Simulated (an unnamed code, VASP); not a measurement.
**ZrAl3N4 in VASP and in the unnamed code**

The input INCAR:

```
SYSTEM = ZrAl3N4
PREC = Accurate
ENCUT = 600
EDIFF = 1E-6
ISMEAR = 0
SIGMA = 0.1
LREAL = .False.
LASPH = .True.
NELM = 200
ALGO = Normal
ISIF = 2
LWAVE = .False.
LCHARG = .True.
ISPIN = 2
MAGMOM = 1 0 0 0 0 0 0 0
LORBIT = 11
LMAXMIX = 4
GGA = PE
LELF = .True.
LVHAR = .True.
NBANDS = 34
GGA_COMPAT = .False.
```

KPOINTS

```
Automatic mesh
0
Gamma
  6 6 2
  0 0 0
```

The input POSCAR:

```
ZrAl3N4
1.0
    3.0262623218      0.0000000000      0.0000000000
    0.0000000000      3.0262623218      0.0000000000
    0.0000000000      0.0000000000      8.5117240389
Zr Al N
1 3 4
Direct
    0.0000000000      0.0000000000      0.0000000000
    0.5000000000      0.5000000000      0.2674040258
    0.0000000000      0.0000000000      0.5000000000
    0.5000000000      0.5000000000      0.7325959742
    0.0000000000      0.0000000000      0.2700194871
    0.5000000000      0.5000000000      0.5000000000
    0.0000000000      0.0000000000      0.7299805129
    0.5000000000      0.5000000000      0.0000000000
```

Input for the unnamed code:

```yaml
crystal:
  lattice:
    - [3.0262623218, 0.0, 0.0]
    - [0.0, 3.0262623218, 0.0]
    - [0.0, 0.0, 8.5117240389]
  atoms:
    - { symbol: Zr, position: [0.0, 0.0, 0.0], spin: 1.0 }
    - { symbol: Al, position: [0.5, 0.5, 0.2674040258] }
    - { symbol: Al, position: [0.0, 0.0, 0.5] }
    - { symbol: Al, position: [0.5, 0.5, 0.7325959742] }
    - { symbol: "N", position: [0.0, 0.0, 0.2700194871] }
    - { symbol: "N", position: [0.5, 0.5, 0.5] }
    - { symbol: "N", position: [0.0, 0.0, 0.7299805129] }
    - { symbol: "N", position: [0.5, 0.5, 0.0] }
basis:
  ecutwfc: 420
kpoints:
  mp_grid: { grid: [6, 6, 2] }
hamiltonian:
  xc: pbe
scf:
  occupations: { method: gaussian, width: 0.1 }
  lower_state_search: "off"
output:
  forces: true
  stress: true
  eigenvalues: true
  populations: true
magnetization:
  spin_polarized: true
```

Alike in both runs: task single point; functional PBE; k mesh 6 × 6 × 2; occupations gaussian, width 0.1 eV; collinear spin.

|  | VASP | unnamed code |
| --- | --- | --- |
| version | VASP 6.6.1 | unnamed code |
| potentials or method | VASP PAW PBE potentials, release 64 (Zr_sv, Al, N) | scalar-relativistic, plane waves, PAW |
| plane-wave cutoff (eV) | 600 | 420 |
| valence electrons in the cell | 41 | 41 |

VASP gave:

* gap on the k mesh at the Fermi level (eV): none
* pressure (GPa): -0.1
* traceless stress, the component that is largest in VASP (GPa): -0.09
* net moment per atom (μB): 0.00

Estimate the unnamed code's values.

gap on the k mesh at the Fermi level (eV): none; pressure (GPa): 0.0; traceless stress, the component that is largest in VASP (GPa): -0.02; net moment per atom (μB): 0.00.

A gap of «none» marks a metal or a gap that the smearing closes. With one functional, cell and mesh, what is left measures potentials, basis and numerics. The unnamed code's warnings: seeded moment not kept.

The k mesh is coarse, so the values compare programs but aren't converged.

Time and hardware:

- unnamed code: 5.5 s of wall time on 1 thread of an Intel Xeon 6975P-C (Granite Rapids), started by `dft run input.yaml --threads 1 --pin off --max-ram 2560MiB --backend cpu --events-out ev --progress --plain --runs-dir out`.

Each run was timed once on a host shared with other jobs, which can slow it. A run may also have computed things that aren't shown. The unnamed code was a development build. These times show the scale of the cost.
